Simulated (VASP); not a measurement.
# Co (Fd-3m) in VASP: notebook, part 3 of 3

VASP 6.6.1.

## (5) Single point, r2SCAN

This run uses another cell than the first one, of 14.29 Å³/atom.

The input, POSCAR:

```
Co
1.0
    0.0000000000      2.4267328772      2.4267328772
    2.4267328772      0.0000000000      2.4267328772
    2.4267328772      2.4267328772      0.0000000000
Co
2
Direct
    0.1250000000      0.1250000000      0.1250000000
    0.8750000000      0.8750000000      0.8750000000
```

The input, INCAR.step1:

```
PREC     = Accurate       # precision mode
ENCUT    = 520            # plane-wave cutoff, eV
ISMEAR   = -1             # smearing method
SIGMA    = 0.1            # smearing width, eV
LREAL    = F              # projectors in reciprocal space
LASPH    = T              # aspherical terms in the spheres
NELM     = 100            # most SCF steps
NBANDS   = 16             # bands
GGA      = PE             # functional
ALGO     = Normal         # electronic algorithm
EDIFF    = 1E-4           # SCF threshold, eV
LWAVE    = T              # write WAVECAR
LCHARG   = F              # write CHGCAR
```

The input, INCAR.step2:

```
PREC     = Accurate       # precision mode
ENCUT    = 520            # plane-wave cutoff, eV
EDIFF    = 1E-6           # SCF threshold, eV
ISMEAR   = -1             # smearing method
SIGMA    = 0.1            # smearing width, eV
LREAL    = F              # projectors in reciprocal space
LASPH    = T              # aspherical terms in the spheres
NELM     = 100            # most SCF steps
ALGO     = Normal         # electronic algorithm
ISIF     = 2              # what is computed and relaxed
LWAVE    = F              # write WAVECAR
LCHARG   = T              # write CHGCAR
METAGGA  = R2SCAN         # meta-GGA
LMIXTAU  = T            
LELF     = T              # ELF
LVHAR    = T            
NBANDS   = 16             # bands
ISTART   = 1
```

The input, KPOINTS:

```
Automatic mesh
0
Gamma
  18 18 18
```

Potentials or basis: VASP PAW PBE potentials, release 64 (Co).

The run is started by

```
$ cat potpaw_PBE.64/Co/POTCAR > POTCAR
$ cp INCAR.step1 INCAR
$ mpirun -np 1 vasp_std > vasp.out
$ cp INCAR.step2 INCAR
$ mpirun -np 1 vasp_std > vasp.out
```

OUTCAR:

```text
PREC = Accurate
   ENCUT = 520
   EDIFF = 1E-6
   ISMEAR = -1
   LREAL = F
   LASPH = T
   NELM = 100
   ISIF = 2
   METAGGA = R2SCAN
   ISTART = 1

 ion  position               nearest neighbor table
   1  0.125  0.125  0.125-   2 2.10   2 2.10   2 2.10   2 2.10
   2  0.875  0.875  0.875-   1 2.10   1 2.10   1 2.10   1 2.10

  LATTYP: Found a face centered cubic cell.
 ALAT       =     4.8534657544

  Lattice vectors:

 A1 = (   0.0000000000,   2.4267328772,   2.4267328772)
 A2 = (   2.4267328772,   0.0000000000,   2.4267328772)
 A3 = (   2.4267328772,   2.4267328772,   0.0000000000)

Analysis of symmetry for initial positions (statically):
=====================================================================
 Subroutine PRICEL returns:
 Original cell was already a primitive cell.

 Routine SETGRP: Setting up the symmetry group for a
 face centered cubic supercell.

 Subroutine GETGRP returns: Found 48 space group operations
 (whereof 12 operations were pure point group operations)
 out of a pool of 48 trial point group operations.

The static configuration has the point symmetry D_3d.
 The point group associated with its full space group is O_h .

Analysis of symmetry for dynamics (positions and initial velocities):
=====================================================================
 Subroutine PRICEL returns:
 Original cell was already a primitive cell.

 Routine SETGRP: Setting up the symmetry group for a
 face centered cubic supercell.

 Subroutine GETGRP returns: Found 48 space group operations
 (whereof 12 operations were pure point group operations)
 out of a pool of 48 trial point group operations.

The dynamic configuration has the point symmetry D_3d.
 The point group associated with its full space group is O_h .

 Subroutine INISYM returns: Found 48 space group operations
 (whereof 12 operations are pure point group operations),
 and found     1 'primitive' translations

----------------------------------------------------------------------------------------

                                     Primitive cell

  volume of cell :      28.5822

  direct lattice vectors                    reciprocal lattice vectors
     0.000000000  2.426732877  2.426732877    -0.206038334  0.206038334  0.206038334
     2.426732877  0.000000000  2.426732877     0.206038334 -0.206038334  0.206038334
     2.426732877  2.426732877  0.000000000     0.206038334  0.206038334 -0.206038334

  length of vectors
     3.431918547  3.431918547  3.431918547     0.356868863  0.356868863  0.356868863

  position of ions in fractional coordinates (direct lattice)
     0.125000000  0.125000000  0.125000000
     0.875000000  0.875000000  0.875000000

  ion indices of the primitive-cell ions
   primitive index   ion index
                 1           1
                 2           2

----------------------------------------------------------------------------------------

 KPOINTS: Automatic mesh

Automatic generation of k-mesh.
 Grid dimensions read from file:
 generate k-points for:   18   18   18

 Generating k-lattice:

  Cartesian coordinates                     Fractional coordinates (reciprocal lattice)
    -0.011446574  0.011446574  0.011446574     0.055555556  0.000000000  0.000000000
     0.011446574 -0.011446574  0.011446574     0.000000000  0.055555556  0.000000000
     0.011446574  0.011446574 -0.011446574     0.000000000  0.000000000  0.055555556

  Length of vectors
     0.019826048  0.019826048  0.019826048

  Shift w.r.t. Gamma in fractional coordinates (k-lattice)
     0.000000000  0.000000000  0.000000000

 Subroutine IBZKPT returns following result:
 ===========================================

 Found    195 irreducible k-points:

 Following reciprocal coordinates:
            Coordinates               Weight
  0.000000  0.000000  0.000000      1.000000
  0.055556  0.000000  0.000000      8.000000
  0.111111  0.000000  0.000000      8.000000
  0.166667  0.000000  0.000000      8.000000
  0.222222  0.000000  0.000000      8.000000
  0.277778  0.000000  0.000000      8.000000
[... 16 lines left out ...]
 -0.277778  0.055556  0.000000     24.000000
 -0.222222  0.055556  0.000000     24.000000
 [... further k-points ...]
   k-points           NKPTS =    195   k-points in BZ     NKDIM =    195   number of bands    NBANDS=     16
   number of dos      NEDOS =    301   number of ions     NIONS =      2
   total plane-waves  NPLWV =  21952
   dimension x,y,z NGX =    28 NGY =   28 NGZ =   28
   dimension x,y,z NGXF=    56 NGYF=   56 NGZF=   56
   ions per type =               2
   NGX,Y,Z   is equivalent  to a cutoff of  13.56, 13.56, 13.56 a.u.
   NGXF,Y,Z  is equivalent  to a cutoff of  27.13, 27.13, 27.13 a.u.
 SYSTEM =  unknown system
   PREC   = accura    normal or accurate (medium, high low for compatibility)
   ISTART =      1    job   : 0-new  1-cont  2-samecut
   ICHARG =      0    charge: 1-file 2-atom 10-const
   ISPIN  =      1    spin polarized calculation?
   LNONCOLLINEAR =      F non collinear calculations
   LSORBIT =      F    spin-orbit coupling
   LASPH  =      T    aspherical Exc in radial PAW
   ENCUT  =  520.0 eV  38.22 Ry    6.18 a.u.   6.38  6.38  6.38*2*pi/ulx,y,z
   NELM   =    100;   NELMIN=  2; NELMDL=  0     # of ELM steps
   EDIFF  = 0.1E-05   stopping-criterion for ELM
   LREAL  =      F    real-space projection
   EDIFFG = 0.1E-04   stopping-criterion for IOM
   NSW    =      0    number of steps for IOM
   IBRION =     -1    ionic relax: 0-MD 1-quasi-New 2-CG
   NFREE  =      0    steps in history (QN), initial steepest desc. (CG)
   ISIF   =      2    stress and relaxation
   ISYM   =      2    0-nonsym 1-usesym 2-fastsym
   POTIM  = 0.5000    time-step for ionic-motion
   TEBEG  =    0.0;   TEEND  =   0.0 temperature during run
   PSTRESS=    0.0 pullay stress
   NELECT =      18.0000    total number of electrons
   NUPDOWN=      -1.0000    fix difference up-down
   EMIN   =  10.00;   EMAX   =-10.00  energy-range for DOS
   EFERMI =   0.00;   METHOD = LEGACY
   ISMEAR =    -1;   SIGMA  =   0.10  broadening in eV -4-tet -1-fermi 0-gaus
   EFERMI_NEDOS =   21; number of points for ismear=-14 and -15
   IALGO  =     38    algorithm
   IMIX   =      4    mixing-type and parameters
     AMIX     =   0.40;   BMIX     =  1.00
     AMIX_MAG =   1.60;   BMIX_MAG =  1.00
  volume/ion in A,a.u.               =      14.29        96.44
  Fermi-wavevector in a.u.,A,eV,Ry     =   1.403246  2.651750 26.791208  1.969098
  Thomas-Fermi vector in A             =   2.525927
   LORBIT       =      0    0 simple, 1 ext, 2 COOP (PROOUT), +10 PAW based schemes
   METAGGA = R2SCAN    functional components
   LHFCALC =     F    Hartree Fock is set to
   AEXX    =    0.0000 exact exchange contribution
   IVDW    =     0    specifies the selected vdW correction
   LEPSILON=     F    determine dielectric tensor
   LRPA    =     F    only Hartree local field effects (RPA)
 non-spin polarized calculation
  energy-cutoff  :      520.00
  volume of cell :       28.58
 maximum number of plane-waves:       785
 NGX is ok and might be reduce to    28
   NGX = 13   NGY = 13   NGZ = 13

 number of electron      17.9999998 magnetization

 Free energy of the ion-electron system (eV)
  ---------------------------------------------------
  ext. energy  EPLUGINS =         0.00000000
  ---------------------------------------------------
  free energy    TOTEN  =       -23.17273486 eV

  energy without entropy =      -23.04089137  energy(sigma->0) =      -23.10681311

 E-fermi :   6.6848     XC(G=0): -12.3544

 val. band max:        6.6830360169   @ k =   0.3889   0.1111   0.0000
 cond. band min:       6.6857763062   @ k =   0.3889   0.3889   0.0000
 fundamental gap:      0.0027402893
 Fermi energy:         6.6847685192

 k-point     1 :       0.0000    0.0000    0.0000
  band No.  band energies     occupation
      1      -0.6645      2.00000
      2       3.3450      2.00000
      3       3.3450      2.00000
      4       3.5372      2.00000
      5       3.5372      2.00000
      6       3.5372      2.00000
[... 8 lines left out ...]
     15      21.1152      0.00000
     16      21.1153      0.00000
[... 419 lines left out ...]
 k-point    24 :      -0.2222    0.0556    0.0000
  band No.  band energies     occupation
      1       0.5615      2.00000
      2       3.0619      2.00000
      3       3.2577      2.00000
      4       3.6354      2.00000
      5       3.8390      2.00000
      6       4.0080      2.00000
[... 8 lines left out ...]
     15      21.0548      0.00000
     16      22.0520      0.00000

 [... further k-points ...]

------------------------ aborting loop because EDIFF is reached ----------------------------------------

  FORCE on cell =-STRESS in cart. coord.  units (eV):
  Direction    XX          YY          ZZ          XY          YZ          ZX
  --------------------------------------------------------------------------------------
  -------------------------------------------------------------------------------------
  Total       -0.0773696     -0.0773696     -0.0773696      0.0000000      0.0000000      0.0000000
  in kB       -4.3369543     -4.3369543     -4.3369543      0.0000000      0.0000000      0.0000000
  external PRESSURE =      -4.3369543 kB  Pullay stress =       0.0000000 kB

 VOLUME and BASIS-vectors are now :
 -----------------------------------------------------------------------------
  energy-cutoff  :      520.00
  volume of cell :       28.58
      direct lattice vectors                 reciprocal lattice vectors
     0.000000000  2.426732877  2.426732877    -0.206038334  0.206038334  0.206038334
     2.426732877  0.000000000  2.426732877     0.206038334 -0.206038334  0.206038334
     2.426732877  2.426732877  0.000000000     0.206038334  0.206038334 -0.206038334

 POSITION                                       TOTAL-FORCE (eV/Angst)
 -----------------------------------------------------------------------------------
      0.60668      0.60668      0.60668         0.000000     -0.000000      0.000000
      4.24678      4.24678      4.24678        -0.000000      0.000000     -0.000000
 -----------------------------------------------------------------------------------
    total drift:                                0.000000      0.000000     -0.000000

  FREE ENERGIE OF THE ION-ELECTRON SYSTEM (eV)
  ---------------------------------------------------
  free  energy   TOTEN  =       -23.1727348574 eV

  energy  without entropy=      -23.0408913718  energy(sigma->0) =      -23.10681311
```

It took 3.2 min on 1 thread of AMD EPYC 9R45 (Zen 5), shared host; peak memory 0.19 GiB.

Results:

- Free energy: -23.1727 eV
- Pressure: -0.4 GPa
- Band gap on the k mesh: zero (bands 9 and 10 overlap by 0.85 eV)

Caveat: the PAW data sets were made with another functional, which shifts forces and pressure a little; the run has no spin polarisation.

## (6) Relaxation of cell and atoms, r2SCAN

This run uses another cell than the first one, of 14.95 Å³/atom.

The input, POSCAR:

```
Co
1.0
    0.0000000000      2.4634331982      2.4634331982
    2.4634331982      0.0000000000      2.4634331982
    2.4634331982      2.4634331982      0.0000000000
Co
2
Direct
    0.1250000000      0.1250000000      0.1250000000
    0.8750000000      0.8750000000      0.8750000000
```

The input, INCAR.step1:

```
SYSTEM = Co
  ALGO = Normal
  EDIFF = 1E-4
  ENCUT = 600
  GGA = PE
  ISMEAR = -1
  LASPH = .True.
  LCHARG = .False.
  LREAL = .False.
  LWAVE = .True.
  NELM = 60
  PREC = Accurate
  SIGMA = 0.1
```

The input, INCAR.step2:

```
SYSTEM = Co
  ALGO = Normal
  EDIFF = 1E-6
  EDIFFG = -0.01
  ENCUT = 600
  IBRION = 2
  ISIF = 3
  ISMEAR = -1
  ISTART = 1
  LASPH = .True.
  LCHARG = .False.
  LMIXTAU = .True.
  LREAL = .False.
  LWAVE = .False.
  METAGGA = R2SCAN
  NELM = 60
  NSW = 80
  PREC = Accurate
  SIGMA = 0.1
```

The input, KPOINTS:

```
k-points
0
Gamma
  11 11 11
  0 0 0
```

Potentials or basis: VASP PAW PBE potentials, release 64 (Co).

The run is started by

```
$ cat potpaw_PBE.64/Co/POTCAR > POTCAR
$ cp INCAR.step1 INCAR
$ mpirun -np 1 vasp_std > vasp.out
$ cp INCAR.step2 INCAR
$ mpirun -np 1 vasp_std > vasp.out
```

Run time: 2.4 min. Hardware: 1 thread of AMD EPYC 9R45 (Zen 5), shared host; peak memory 0.15 GiB.

The run converged. Its results:

| Quantity | Value |
| --- | --- |
| Free energy | -23.1742 eV |
| Relaxed volume | 14.24 Å³/atom |
| Relaxed cell | a = 3.427 Å, b = 3.427 Å, c = 3.427 Å, α = 60.00°, β = 60.00°, γ = 60.00° |
| Space group after relaxing (to 0.1 Å) | Fd-3m (No. 227) |
| Energy gained by relaxing | 14.9 meV/atom |
| Ionic steps | 3 |
| Pressure after relaxing | 0.0 GPa |
| Band gap on the k mesh | zero (bands 9 and 10 overlap by 0.80 eV) |

Step by step:
| step | energy change (eV) | largest force (eV/Å) | pressure (GPa) | volume (Å³) |
| --- | --- | --- | --- | --- |
| 1 | 0.0000 | 0.0000 | -6.30 | 29.90 |
| 2 | -0.0112 | 0.0000 | 5.89 | 27.43 |
| 3 | -0.0298 | 0.0000 | 0.02 | 28.47 |

Final structure:
```
Co
1.0
     0.00000    2.42357    2.42357
     2.42357    0.00000    2.42357
     2.42357    2.42357    0.00000
Co
2
Direct
  0.12500 0.12500 0.12500
  0.87500 0.87500 0.87500
```

Levels at points of the mesh, in eV from the Fermi level:
| k point | band 7 | band 8 | band 9 | band 10 | band 11 | band 12 |
| --- | --- | --- | --- | --- | --- | --- |
| (0.00, 0.00, 0.00) | -1.11 | -1.11 | -1.11 | 0.27 | 0.27 | 14.22 |

Caveat: the PAW data sets were made with another functional, which shifts forces and pressure a little; the run has no spin polarisation. Spin polarisation is off, so any magnetic state and its effect on volume and gap are missing.

## (7) The runs side by side

```tsv
task	cell	k mesh	cutoff (eV)	gap on the mesh (eV)	pressure (GPa)
single point	a = 3.477 Å, angles 60.0°, 2 atoms	13 × 13 × 13	520	none	-5.5
single point	a = 3.521 Å, angles 60.0°, 2 atoms	13 × 13 × 13	520	none	-9.6
single point	a = 3.564 Å, angles 60.0°, 2 atoms	13 × 13 × 13	520	none	-12.9
single point	a = 3.432 Å, angles 60.0°, 2 atoms	18 × 18 × 18	520	none	-0.4
relaxation of cell and atoms	relaxed from a = 3.484 Å, angles 60.0°, 2 atoms	11 × 11 × 11	600	none	0.0
```

Alike in all rows: level r2SCAN; potentials or basis VASP PAW PBE potentials, release 64 (Co); no spin polarisation; smearing fermi-dirac 0.1 eV.

Caveats: the PAW data sets were made with another functional, which shifts forces and pressure a little; the run has no spin polarisation; the cell stands under tension (at least some runs).

Absolute energies hang on the potentials; compare differences alone.

The gap in the log of VASP goes by the Fermi energy; the results here count the filled bands.